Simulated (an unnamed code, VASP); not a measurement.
# Mg: VASP beside the unnamed code

```
Mg
1.0
     3.67662    2.12269    7.97265
    -3.67662    2.12269    7.97265
     0.00000   -4.24539    7.97265
Mg
12
Direct
  0.08463 0.51417 0.08463
  0.08463 0.08463 0.51417
  0.51417 0.08463 0.08463
  0.91537 0.48583 0.91537
  0.48583 0.91537 0.91537
  0.91537 0.91537 0.48583
  0.23093 0.63511 0.23093
  0.23093 0.23093 0.63511
  0.63511 0.23093 0.23093
  0.76907 0.36489 0.76907
  0.36489 0.76907 0.76907
  0.76907 0.76907 0.36489
```

Alike in both runs: functional PBE; k mesh 6 × 6 × 6; occupations gaussian, width 0.1 eV; no spin polarisation.

The unnamed code relaxed the structure, and its values are those at the end. VASP's run is a single point on that final structure, the one shown.

|  | VASP | unnamed code |
| --- | --- | --- |
| version | VASP 6.6.1 | unnamed code |
| potentials or method | VASP PAW PBE potentials, release 64 (Mg) | scalar-relativistic, plane waves, PAW |
| plane-wave cutoff (eV) | 520 | 420 |
| valence electrons in the cell | 24 | 120 |

```tsv
	VASP	unnamed code	unnamed code less VASP
gap on the k mesh at the Fermi level (eV)	none	none	-
pressure (GPa)	-0.1	0.0	+0.05
```

A gap of «none» marks a metal or a gap that the smearing closes. VASP's potentials hold 24 valence electrons a cell and the unnamed code's 120, so a difference there can come from the potentials and not from the codes.
